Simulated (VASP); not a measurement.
CmSb: single point with LDA

The system is CmSb.

```
Cm Sb
1.0
     2.23097    1.28805    3.65321
    -2.23097    1.28805    3.65321
     0.00000   -2.57610    3.65321
Cm Sb
1 1
Direct
  0.50000 0.50000 0.50000
  0.00000 0.00000 0.00000
```

| Property | Result |
| --- | --- |
| Program | VASP 6.6.1 |
| Task | single point |
| Functional | LDA |
| Potentials or basis | VASP PAW LDA potentials, release 64 (Cm, Sb) |
| Cutoff | 520 eV |
| k mesh | 10 × 10 × 10 |
| Occupations | gaussian, width 0.05 eV |
| Spin | collinear spin |
| Starting moments | [7.47, 0.0] μB |
| Dipole correction | no |
| Further INCAR settings | ALGO = Normal; EDIFF = 1e-06; NBANDS = 22 |

```json
{"Pressure": "-5.0 GPa", "Band gap on the k mesh": "zero (filled and empty bands overlap)", "Net moment": "6.97 μB per cell", "Site moments": "Cm +6.64; Sb -0.05 μB", "Valence electrons inside the program's atomic spheres": "Cm 16.07; Sb 2.57"}
```

Stress tensor (GPa, compression positive):
```
-4.94  0.00  0.00
 0.00 -4.94  0.00
 0.00  0.00 -5.06
```

Levels at points of the mesh, in eV from the Fermi level:
Spin up:
```tsv
k point	band 13	band 14	band 15	band 16	band 17	band 18
(0.00, 0.00, 0.00)	0.84	0.86	0.86	1.15	1.16	1.16
(0.50, 0.00, 0.00)	-2.67	-2.06	-2.05	2.94	2.99	3.00
(0.50, 0.50, 0.00)	-2.38	-0.75	-0.16	-0.14	1.72	2.66
(0.50, 0.50, 0.50)	-2.67	-2.04	-2.04	2.94	2.98	2.98
```
Spin down:
```tsv
k point	band 4	band 5	band 6	band 7	band 8	band 9	band 10	band 11	band 12	band 13
(0.00, 0.00, 0.00)	-19.31	-9.85	-0.57	-0.56	-0.56	0.46	0.79	0.79	0.79	1.57
(0.50, 0.00, 0.00)	-19.32	-8.16	-4.23	-1.73	-1.71	0.43	0.54	0.54	0.69	0.70
(0.50, 0.50, 0.00)	-19.38	-8.81	-2.08	-0.88	-0.87	-0.19	0.58	0.61	0.65	0.65
(0.50, 0.50, 0.50)	-19.32	-8.16	-4.24	-1.71	-1.71	0.43	0.54	0.54	0.69	0.69
```

Run time: 13 min on 1 thread of Intel(R) Xeon(R) Platinum 8259CL CPU @ 2.50GHz (Skylake/Cascade Lake), with other jobs on the host, peak memory 0.41 GiB.

Caveat: the magnetic or orbital state may not be the lowest; the cell stands under tension; spin-orbit coupling is left out, which moves the levels of the heavy elements.
